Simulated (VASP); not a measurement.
# Si16Ni16H (a cell with a defect) in VASP: a series of runs

The runs below take Si16Ni16H (a cell with a defect) through single point, with PBE.

Program: VASP 6.6.1. These are calculated values, not measurements. Logs are shortened: lines on timing, memory, paths and dates and some standing lists are left out, and cuts for length are marked.

### 1 The cell of the first run

The cell holds a defect, 33 atoms: a = 8.324 Å, b = 8.324 Å, c = 8.324 Å, α = 103.76°, β = 131.83°, γ = 95.47°.

### 2 Single point, PBE

INCAR

```
ALGO = Normal
EDIFF = 1E-6
ENCUT = 520
GGA = PE
ISIF = 2
ISMEAR = 1
LASPH = T
LCHARG = F
LREAL = Auto
LWAVE = F
NBANDS = 134
NELM = 100
PREC = Accurate
SIGMA = 0.1
```

KPOINTS

```
k-points
0
Gamma
  3 2 3
```

POSCAR

```
Si16Ni16H
1.0
   -5.1384090900      3.3970616900      5.5985037400
    5.1384090900     -3.3970616900      5.5985037400
    5.1384090900      3.3970616900     -5.5985037400
Si Ni H
16 16 1
Direct
    0.1667064101      0.2071449633      0.7869101311
    0.1666478153      0.7112840082      0.2897668149
    0.6707108662      0.2068508756      0.2903409141
    0.6723444527      0.7115656197      0.7952301048
    0.3369979029      0.2916176955      0.2061612946
    0.3336523121      0.8009003316      0.7182037212
    0.8314082580      0.3001526002      0.7196927758
    0.8316845422      0.7986050791      0.2183566537
    0.3318647036      0.1214466495      0.5398894859
    0.3324006687      0.6231895736      0.0395612035
    0.8323212343      0.1211425356      0.0404273164
    0.8347979541      0.6232889706      0.5419698266
    0.1596777915      0.3809405976      0.4718287593
    0.1683312071      0.8855884415      0.9683707194
    0.6688212343      0.3869418728      0.9687337824
    0.6700065824      0.8881450279      0.4689843464
    0.4698635071      0.1032384217      0.8836586562
    0.4708549769      0.6019577744      0.3818910015
    0.9672204630      0.0996022359      0.3831309166
    0.9685134153      0.6025483453      0.8845438661
    0.0321070113      0.4064961824      0.1268811549
    0.0324437255      0.9055640477      0.6253353019
    0.5305630815      0.4067198860      0.6255282414
    0.5314689671      0.9052149284      0.1240110205
    0.0293260467      0.4153227717      0.6370757685
    0.0325361247      0.9156868145      0.1344901614
    0.5330794371      0.4153157534      0.1333183036
    0.5321040935      0.9142287618      0.6326997469
    0.4687464869      0.0943785801      0.3751648460
    0.4679568883      0.5934174562      0.8734201965
    0.9699800188      0.0944275337      0.8763562358
    0.9702786650      0.5932374440      0.3759286198
    0.3222905865      0.4657753864      0.3939556708
```

Potentials or basis: VASP PAW PBE potentials, release 64 (Si, Ni, H).

Launch:

```console
cat potpaw_PBE.64/Si/POTCAR potpaw_PBE.64/Ni/POTCAR potpaw_PBE.64/H/POTCAR > POTCAR
mpirun -np 1 vasp_std > vasp.out
```

OUTCAR:

```text
EDIFF = 1E-6
   ENCUT = 520
   GGA = PE
   ISIF = 2
   ISMEAR = 1
   LASPH = T
   LREAL = Auto
   NELM = 100
   PREC = Accurate

 ion  position               nearest neighbor table
   1  0.167  0.207  0.787-  22 2.28  25 2.32  27 2.35  19 2.39  31 2.40  17 2.41   5 2.59   7 2.69
                             9 3.14
   2  0.167  0.711  0.290-  26 2.30  21 2.31  28 2.32  32 2.40  20 2.40  18 2.45   8 2.65   6 2.67
                             9 3.13
   3  0.671  0.207  0.290-  24 2.28  25 2.32  27 2.34  19 2.39  17 2.41  29 2.41   5 2.59   7 2.70
                            11 3.14
   4  0.672  0.712  0.795-  26 2.30  23 2.31  28 2.32  30 2.40  20 2.40  18 2.45   8 2.66   6 2.67
                            11 3.12
   5  0.337  0.292  0.206-  33 1.94  29 2.29  31 2.30  27 2.32  18 2.35  23 2.51  21 2.51   3 2.59
                             1 2.59  14 3.09
   6  0.334  0.801  0.718-  17 2.29  30 2.32  32 2.33  28 2.39  24 2.41  22 2.41   4 2.67   2 2.67
[... 38 lines left out ...]
                            30 2.72  32 2.72
  26  0.033  0.916  0.134-  14 2.29   2 2.30   4 2.30   9 2.40  11 2.40   8 2.41  19 2.66  20 2.66
                            29 2.69  31 2.70
  27  0.533  0.415  0.133-  15 2.27   5 2.32   3 2.34   1 2.35  10 2.42  12 2.42  18 2.65  17 2.66
                            32 2.70  30 2.70
  28  0.532  0.914  0.633-  16 2.28   4 2.32   2 2.32   6 2.39   9 2.41  11 2.41  18 2.67  17 2.67
                            29 2.70  31 2.70
  29  0.469  0.094  0.375-   9 2.28   5 2.29   7 2.32   3 2.41  16 2.41  14 2.41  23 2.67  24 2.68
                            26 2.69  28 2.70
  30  0.468  0.593  0.873-  10 2.28   6 2.32   8 2.33   4 2.40  13 2.40  15 2.41  23 2.65  24 2.66
                            27 2.70  25 2.72
  31  0.970  0.094  0.876-  11 2.28   5 2.30   7 2.32   1 2.40  16 2.41  14 2.41  21 2.66  22 2.67
                            26 2.70  28 2.70
  32  0.970  0.593  0.376-  12 2.28   8 2.32   6 2.33   2 2.40  13 2.40  15 2.41  21 2.65  22 2.66
                            27 2.70  25 2.72
  33  0.322  0.466  0.394-  18 1.67  21 1.76  23 1.77   5 1.94  13 1.99

  LATTYP: Found a body centered orthorhombic cell.
 ALAT       =     6.7941233800
 B/A-ratio  =     1.5126039969
 C/A-ratio  =     1.6480430004

  Lattice vectors:

 A1 = (   5.1384090900,   3.3970616900,   5.5985037400)
 A2 = (  -5.1384090900,  -3.3970616900,   5.5985037400)
 A3 = (   5.1384090900,  -3.3970616900,  -5.5985037400)

Analysis of symmetry for initial positions (statically):
=====================================================================
 Subroutine PRICEL returns:
 Original cell was already a primitive cell.

 Routine SETGRP: Setting up the symmetry group for a
 body centered orthorhombic supercell.

 Subroutine GETGRP returns: Found  1 space group operations
 (whereof  1 operations were pure point group operations)
 out of a pool of  8 trial point group operations.

The static configuration has the point symmetry C_1 .

Analysis of symmetry for dynamics (positions and initial velocities):
=====================================================================
 Subroutine PRICEL returns:
 Original cell was already a primitive cell.

 Routine SETGRP: Setting up the symmetry group for a
 body centered orthorhombic supercell.

 Subroutine GETGRP returns: Found  1 space group operations
 (whereof  1 operations were pure point group operations)
 out of a pool of  8 trial point group operations.

The dynamic configuration has the point symmetry C_1 .

 Subroutine INISYM returns: Found  1 space group operations
 (whereof  1 operations are pure point group operations),
 and found     1 'primitive' translations

----------------------------------------------------------------------------------------

                                     Primitive cell

  volume of cell :     390.8986

  direct lattice vectors                    reciprocal lattice vectors
    -5.138409090  3.397061690  5.598503740     0.000000000  0.147186023  0.089309577
     5.138409090 -3.397061690  5.598503740     0.097306382  0.000000000  0.089309577
     5.138409090  3.397061690 -5.598503740     0.097306382  0.147186023  0.000000000

  length of vectors
     8.323852487  8.323852487  8.323852487     0.172162498  0.132078509  0.176443355

  position of ions in fractional coordinates (direct lattice)
     0.166706410  0.207144963  0.786910131
     0.166647815  0.711284008  0.289766815
     0.670710866  0.206850876  0.290340914
     0.672344453  0.711565620  0.795230105
     0.336997903  0.291617696  0.206161295
     0.333652312  0.800900332  0.718203721
[... 25 lines left out ...]
     0.970278665  0.593237444  0.375928620
[... 63 lines left out ...]
|           W    W  A    A  R    R  N N  N  II  N N  N  G       !!!           |
|           W WW W  AAAAAA  RRRRR   N  N N  II  N  N N  G  GGG   !            |
|           WW  WW  A    A  R   R   N   NN  II  N   NN  G    G                |
|           W    W  A    A  R    R  N    N  II  N    N   GGGG   !!!           |
|                                                                             |
|     Your reciprocal lattice and k-lattice belong to different lattice       |
|     classes:                                                                |
|                                                                             |
|        The reciprocal lattice is face-centered orthorhombic,                |
|        whereas your k-lattice is triclinic.                                 |
|                                                                             |
|     Results are often still useful ...                                      |
|                                                                             |
 -----------------------------------------------------------------------------

 WARNING: IBZKPT: internal override: KBLOWUP is changed to .FALSE.
      ... skipping the blow-up phase ...

 Subroutine IBZKPT returns following result:
 ===========================================

 Found     10 irreducible k-points:

 Following reciprocal coordinates:
            Coordinates               Weight
  0.000000  0.000000  0.000000      1.000000
  0.333333 -0.000000  0.000000      2.000000
 -0.000000  0.500000  0.000000      1.000000
  0.333333  0.500000  0.000000      2.000000
  0.000000 -0.000000  0.333333      2.000000
  0.333333 -0.000000  0.333333      2.000000
 -0.333333  0.000000  0.333333      2.000000
  0.000000  0.500000  0.333333      2.000000
  0.333333  0.500000  0.333333      2.000000
 -0.333333  0.500000  0.333333      2.000000
   k-points           NKPTS =     10   k-points in BZ     NKDIM =     10   number of bands    NBANDS=    134
   number of dos      NEDOS =    301   number of ions     NIONS =     33
   total plane-waves  NPLWV = 262144
   dimension x,y,z NGX =    64 NGY =   64 NGZ =   64
   dimension x,y,z NGXF=   128 NGYF=  128 NGZF=  128
   ions per type =              16  16   1
   NGX,Y,Z   is equivalent  to a cutoff of  12.78, 12.78, 12.78 a.u.
   NGXF,Y,Z  is equivalent  to a cutoff of  25.56, 25.56, 25.56 a.u.
 SYSTEM =  unknown system
   PREC   = accura    normal or accurate (medium, high low for compatibility)
   ISTART =      0    job   : 0-new  1-cont  2-samecut
   ICHARG =      2    charge: 1-file 2-atom 10-const
   ISPIN  =      1    spin polarized calculation?
   LNONCOLLINEAR =      F non collinear calculations
   LSORBIT =      F    spin-orbit coupling
   LASPH  =      T    aspherical Exc in radial PAW
   ENCUT  =  520.0 eV  38.22 Ry    6.18 a.u.  15.48 15.48 15.48*2*pi/ulx,y,z
   NELM   =    100;   NELMIN=  2; NELMDL= -5     # of ELM steps
   EDIFF  = 0.1E-05   stopping-criterion for ELM
   LREAL  =      T    real-space projection
   EDIFFG = 0.1E-04   stopping-criterion for IOM
   NSW    =      0    number of steps for IOM
   IBRION =     -1    ionic relax: 0-MD 1-quasi-New 2-CG
   NFREE  =      0    steps in history (QN), initial steepest desc. (CG)
   ISIF   =      2    stress and relaxation
   ISYM   =      2    0-nonsym 1-usesym 2-fastsym
   POTIM  = 0.5000    time-step for ionic-motion
   TEBEG  =    0.0;   TEEND  =   0.0 temperature during run
   PSTRESS=    0.0 pullay stress
   NELECT =     225.0000    total number of electrons
   NUPDOWN=      -1.0000    fix difference up-down
   EMIN   =  10.00;   EMAX   =-10.00  energy-range for DOS
   EFERMI =   0.00;   METHOD = LEGACY
   ISMEAR =     1;   SIGMA  =   0.10  broadening in eV -4-tet -1-fermi 0-gaus
   EFERMI_NEDOS =   21; number of points for ismear=-14 and -15
   IALGO  =     38    algorithm
   IMIX   =      4    mixing-type and parameters
     AMIX     =   0.40;   BMIX     =  1.00
     AMIX_MAG =   1.60;   BMIX_MAG =  1.00
  volume/ion in A,a.u.               =      11.85        79.94
  Fermi-wavevector in a.u.,A,eV,Ry     =   1.361803  2.573435 25.232108  1.854508
  Thomas-Fermi vector in A             =   2.488348
   LORBIT       =      0    0 simple, 1 ext, 2 COOP (PROOUT), +10 PAW based schemes
   GGA     = PE    functional components
   LHFCALC =     F    Hartree Fock is set to
   AEXX    =    0.0000 exact exchange contribution
   IVDW    =     0    specifies the selected vdW correction
   LEPSILON=     F    determine dielectric tensor
   LRPA    =     F    only Hartree local field effects (RPA)
 non-spin polarized calculation
 Methfessel and Paxton  Order N= 1 SIGMA  =   0.10
  energy-cutoff  :      520.00
  volume of cell :      390.90
 maximum number of plane-waves:     10544
 NGX is ok and might be reduce to    64
   NGX = 31   NGY = 31   NGZ = 31

 number of electron     224.9999985 magnetization

 Free energy of the ion-electron system (eV)
  ---------------------------------------------------
  ext. energy  EPLUGINS =         0.00000000
  ---------------------------------------------------
  free energy    TOTEN  =      -192.65312313 eV

  energy without entropy =     -192.64673201  energy(sigma->0) =     -192.65099276

 E-fermi :  10.5274     XC(G=0): -12.1968

 val. band max:       10.5249539651   @ k =   0.0000   0.0000   0.0000
 cond. band min:      10.5335092438   @ k =   0.3333   0.5000   0.0000
 fundamental gap:      0.0085552787
 Fermi energy:        10.5273681605

 k-point     1 :       0.0000    0.0000    0.0000
  band No.  band energies     occupation
      1      -2.7093      2.00000
      2      -0.7586      2.00000
      3      -0.7522      2.00000
      4      -0.0977      2.00000
      5       0.6001      2.00000
      6       0.7568      2.00000
[... 1259 lines left out ...]
    123      12.6123      0.00000
    124      12.7124      0.00000
 [bands above 124 left out]

------------------------ aborting loop because EDIFF is reached ----------------------------------------

  FORCE on cell =-STRESS in cart. coord.  units (eV):
  Direction    XX          YY          ZZ          XY          YZ          ZX
  --------------------------------------------------------------------------------------
  -------------------------------------------------------------------------------------
  Total        5.9238256      3.1977411      1.7780275     -0.4155937     -0.3457584     -1.1566070
  in kB       24.2800051     13.1065927      7.2876077     -1.7033954     -1.4171612     -4.7405891
  external PRESSURE =      14.8914018 kB  Pullay stress =       0.0000000 kB

 VOLUME and BASIS-vectors are now :
 -----------------------------------------------------------------------------
  energy-cutoff  :      520.00
  volume of cell :      390.90
      direct lattice vectors                 reciprocal lattice vectors
    -5.138409090  3.397061690  5.598503740     0.000000000  0.147186023  0.089309577
     5.138409090 -3.397061690  5.598503740     0.097306382  0.000000000  0.089309577
     5.138409090  3.397061690 -5.598503740     0.097306382  0.147186023  0.000000000

 POSITION                                       TOTAL-FORCE (eV/Angst)
 -----------------------------------------------------------------------------------
      4.25126      2.53581     -2.31251         0.000023     -0.006230      0.003205
      4.28750     -0.86581      3.29284         0.003767     -0.004438     -0.001725
     -0.89161      2.56207      3.28756         0.014091     -0.004687      0.001219
      4.28775      2.56821      3.29573         0.002641     -0.018291     -0.000193
      0.82616      0.85450      2.36511        -0.001932      0.005893      0.003618
      6.09134      0.85251      2.33093        -0.003768      0.001466      0.000420
[... 25 lines left out ...]
     -0.00572      2.55788      6.64871        -0.013971     -0.006654      0.001017
      2.76159      0.85086      2.20643         0.001793     -0.003395     -0.020584
 -----------------------------------------------------------------------------------
    total drift:                               -0.000475     -0.003455      0.005579

  FREE ENERGIE OF THE ION-ELECTRON SYSTEM (eV)
  ---------------------------------------------------
  free  energy   TOTEN  =      -192.6531231325 eV

  energy  without entropy=     -192.6467320092  energy(sigma->0) =     -192.65099276
```

It took 74 min on 1 thread of Intel Xeon 8259CL, shared host; peak memory 0.78 GiB.

Results:

```yaml
Free_energy: -192.6531 eV
Pressure: 1.5 GPa
Largest_force: 0.021 eV/Å
Band_gap_on_the_k_mesh: zero (an odd number of electrons rules out a gap without spin polarisation)
```

Forces on the atoms (eV/Å):
```
Si   0.000 -0.006  0.003
Si   0.004 -0.004 -0.002
Si   0.014 -0.005  0.001
Si   0.003 -0.018  0.000
Si  -0.002  0.006  0.004
Si  -0.004  0.001  0.000
Si  -0.007  0.010  0.001
Si  -0.004  0.005 -0.004
Si   0.003  0.002 -0.008
Si  -0.003  0.000  0.000
Si   0.005  0.009 -0.002
Si   0.004  0.002 -0.001
Si  -0.006 -0.004  0.005
Si  -0.001 -0.008  0.000
Si  -0.002  0.000  0.000
Si  -0.006 -0.004  0.001
Ni   0.008  0.005 -0.004
Ni   0.005 -0.003  0.017
Ni   0.014 -0.004 -0.003
Ni   0.014 -0.002 -0.007
Ni  -0.012  0.010  0.001
Ni  -0.019  0.004  0.005
Ni  -0.015 -0.002  0.011
Ni  -0.012  0.001 -0.002
Ni   0.013  0.004 -0.003
Ni   0.005  0.008  0.014
Ni   0.016  0.003  0.010
Ni   0.013  0.009  0.003
Ni  -0.009 -0.008 -0.004
Ni  -0.012  0.004 -0.009
Ni   0.002 -0.004 -0.007
Ni  -0.014 -0.007  0.001
H    0.002 -0.003 -0.021
```

Levels at points of the mesh, in eV from the Fermi level:
| k point | band 109 | band 110 | band 111 | band 112 | band 113 | band 114 | band 115 | band 116 |
| --- | --- | --- | --- | --- | --- | --- | --- | --- |
| (0.00, 0.00, 0.00) | -1.17 | -1.08 | -0.06 | 0.00 | 0.21 | 0.25 | 0.26 | 0.27 |
| (0.00, 0.50, 0.00) | -0.71 | -0.67 | -0.13 | -0.09 | 0.11 | 0.17 | 0.18 | 0.20 |

Caveat: the k points lie up to 0.41 Å⁻¹ apart, too coarse for converged energies and pressures of a metal; an odd number of electrons without spin polarisation forces a metal; a magnetic or distorted state may lie lower. Spin polarisation is off, so any magnetic state and its effect on volume and gap are missing.

### 3 Single point, PBE

INCAR

```
SYSTEM = Si16Ni16H
  ALGO = Normal
  EDIFF = 1E-7
  ENCUT = 520
  GGA = PE
  ISIF = 2
  ISMEAR = 1
  LASPH = .True.
  LCHARG = .True.
  LELF = .True.
  LREAL = Auto
  LVHAR = .True.
  LWAVE = .False.
  NBANDS = 134
  NELM = 80
  PREC = Accurate
  SIGMA = 0.1
```

KPOINTS

```
k-points
0
Gamma
  3 2 3
  0 0 0
```

POSCAR

```
Si16Ni16H
1.0
   -5.1384090900      3.3970616900      5.5985037400
    5.1384090900     -3.3970616900      5.5985037400
    5.1384090900      3.3970616900     -5.5985037400
Si Ni H
16 16 1
Direct
    0.1667064000      0.2071449496      0.7869100549
    0.1666477918      0.7112840212      0.2897668504
    0.6707108461      0.2068508356      0.2903408774
    0.6723445257      0.7115656556      0.7952302044
    0.3369979137      0.2916176655      0.2061613621
    0.3336523829      0.8009003012      0.7182037357
    0.8314081766      0.3001525687      0.7196927022
    0.8316846034      0.7986050836      0.2183566499
    0.3318647140      0.1214465981      0.5398895314
    0.3324007055      0.6231896215      0.0395612763
    0.8323212523      0.1211425431      0.0404273628
    0.8347980090      0.6232889737      0.5419698052
    0.1596777803      0.3809406447      0.4718287428
    0.1683312248      0.8855884379      0.9683707329
    0.6688211935      0.3869418722      0.9687337220
    0.6700066290      0.8881450306      0.4689843800
    0.4698634822      0.1032384141      0.8836585488
    0.4708549667      0.6019577119      0.3818909777
    0.9672203807      0.0996021836      0.3831308198
    0.9685134282      0.6025483883      0.8845438362
    0.0321070632      0.4064962098      0.1268812543
    0.0324437513      0.9055641078      0.6253353137
    0.5305630494      0.4067198980      0.6255281779
    0.5314689615      0.9052149557      0.1240110251
    0.0293261218      0.4153228291      0.6370758563
    0.0325361330      0.9156868125      0.1344901530
    0.5330794206      0.4153157149      0.1333182755
    0.5321040842      0.9142287500      0.6326996937
    0.4687465469      0.0943785904      0.3751649315
    0.4679569439      0.5934175047      0.8734202091
    0.9699799992      0.0944274847      0.8763561829
    0.9702786304      0.5932374658      0.3759285998
    0.3222905820      0.4657754124      0.3939557157
```

Potentials or basis: VASP PAW PBE potentials, release 64 (Si, Ni, H).

Launch:

```console
cat potpaw_PBE.64/Si/POTCAR potpaw_PBE.64/Ni/POTCAR potpaw_PBE.64/H/POTCAR > POTCAR
mpirun -np 1 vasp_std > vasp.out
```

It took 87 min on 1 thread of Intel Xeon 8259CL, shared host; peak memory 0.79 GiB.

The run converged. Its results:

* Free energy: -192.6531 eV
* Pressure: 1.5 GPa
* Largest force: 0.021 eV/Å
* Band gap on the k mesh: zero (an odd number of electrons rules out a gap without spin polarisation)

Forces on the atoms (eV/Å):
```
Si   0.000 -0.006  0.003
Si   0.004 -0.004 -0.002
Si   0.014 -0.005  0.001
Si   0.003 -0.018  0.000
Si  -0.002  0.006  0.004
Si  -0.004  0.001  0.000
Si  -0.007  0.010  0.001
Si  -0.004  0.005 -0.004
Si   0.003  0.002 -0.008
Si  -0.002  0.000  0.000
Si   0.005  0.009 -0.002
Si   0.004  0.002 -0.001
Si  -0.006 -0.004  0.005
Si  -0.001 -0.008  0.000
Si  -0.002  0.000  0.000
Si  -0.006 -0.004  0.001
Ni   0.008  0.005 -0.004
Ni   0.005 -0.003  0.017
Ni   0.014 -0.004 -0.003
Ni   0.014 -0.002 -0.007
Ni  -0.013  0.010  0.001
Ni  -0.019  0.004  0.005
Ni  -0.015 -0.002  0.011
Ni  -0.012  0.001 -0.002
Ni   0.013  0.004 -0.003
Ni   0.005  0.008  0.014
Ni   0.016  0.003  0.010
Ni   0.013  0.009  0.003
Ni  -0.009 -0.008 -0.004
Ni  -0.011  0.004 -0.009
Ni   0.002 -0.004 -0.007
Ni  -0.014 -0.007  0.001
H    0.002 -0.003 -0.021
```

Stress tensor (GPa, compression positive):
```
 2.44 -0.17 -0.47
-0.17  1.32 -0.14
-0.47 -0.14  0.74
```

Levels at points of the mesh, in eV from the Fermi level:
```csv
k point,band 108,band 109,band 110,band 111,band 112,band 113,band 114,band 115,band 116,band 117
"(0.00, 0.00, 0.00)",-1.21,-1.17,-1.08,-0.06,0.00,0.21,0.25,0.26,0.27,0.44
"(0.00, 0.50, 0.00)",-1.57,-0.71,-0.67,-0.13,-0.09,0.11,0.17,0.18,0.20,0.68
```

Caveat: the k points lie up to 0.41 Å⁻¹ apart, too coarse for converged energies and pressures of a metal; an odd number of electrons without spin polarisation forces a metal; a magnetic or distorted state may lie lower. Spin polarisation is off, so any magnetic state and its effect on volume and gap are missing.
